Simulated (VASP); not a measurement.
Write the native input for VASP 6.6.1 that does the following.

```yaml
Task: single point
Functional: r2SCAN
Dispersion: rVV10
Potentials_or_basis: VASP PAW PBE potentials, release 64 (Si, C)
Cutoff: 580 eV
k_mesh: 12 × 12 × 1
Occupations: gaussian, width 0.04 eV
Spin: no spin polarisation
Dipole_correction: yes
Further_INCAR_settings: ALGO = Normal; EDIFF = 1e-06; NBANDS = 11
```

SiC (r_r2.b), a slab with vacuum:

```
Si C
1.0
     3.12804    0.00000    0.00000
    -1.56402    2.70896    0.00000
     0.00000    0.00000   18.20000
Si C
1 1
Direct
  0.33333 0.66667 0.60955
  0.66667 0.33333 0.60983
```

These files were run (other wordings do the same):

POSCAR

```
SiC
1.0
    3.1280406709      0.0000000000      0.0000000000
   -1.5640203354      2.7089626850      0.0000000000
    0.0000000000      0.0000000000     18.2000000000
Si C
1 1
Direct
    0.3333333333      0.6666666667      0.6095456377
    0.6666666667      0.3333333333      0.6098340060
```

INCAR.step1

```
SYSTEM = SiC
PREC = Accurate ; ENCUT = 580
ISMEAR = 0 ; SIGMA = 0.04
LREAL = .False. ; LASPH = .True.
NELM = 120 ; LDIPOL = .True.
IDIPOL = 3 ; DIPOL = 0.5 0.5 0.610
NBANDS = 11 ; GGA = PE
ALGO = Normal ; EDIFF = 1E-5
LWAVE = .True. ; LCHARG = .False.
GGA_COMPAT = .False. ; NELMDL = -8
```

INCAR.step2

```
SYSTEM = SiC
PREC = Accurate ; ENCUT = 580
EDIFF = 1E-6 ; ISMEAR = 0
SIGMA = 0.04 ; LREAL = .False.
LASPH = .True. ; NELM = 120
ALGO = Normal ; ISIF = 2
LWAVE = .False. ; LCHARG = .True.
LDIPOL = .True. ; IDIPOL = 3
DIPOL = 0.5 0.5 0.610 ; METAGGA = R2SCAN
LMIXTAU = .True. ; LUSE_VDW = .True.
IVDW_NL = 2 ; BPARAM = 11.95
CPARAM = 0.0093 ; LELF = .True.
LVHAR = .True. ; LVACPOTAV = .True.
NBANDS = 11 ; ISTART = 1
GGA_COMPAT = .False.
```

KPOINTS

```
regular mesh
0
Gamma
  12 12 1
  0 0 0
```

Potentials or basis: VASP PAW PBE potentials, release 64 (Si, C).

Launch:

```bash
$ cat potpaw_PBE.64/Si/POTCAR potpaw_PBE.64/C/POTCAR > POTCAR
$ cp INCAR.step1 INCAR
$ mpirun -np 1 vasp_std > vasp.out
$ cp INCAR.step2 INCAR
$ mpirun -np 1 vasp_std > vasp.out
```

It gave:

| Item | Value |
| --- | --- |
| Largest force | 0.034 eV/Å |
| Band gap on the k mesh | 2.73 eV, direct |

Caveat: the PAW data sets were made with another functional, which shifts forces and pressure a little.

Run time: 10 min on 1 thread of AMD EPYC 7R43 64-Core Processor (Zen 3) (shared host), peak memory 0.72 GiB.
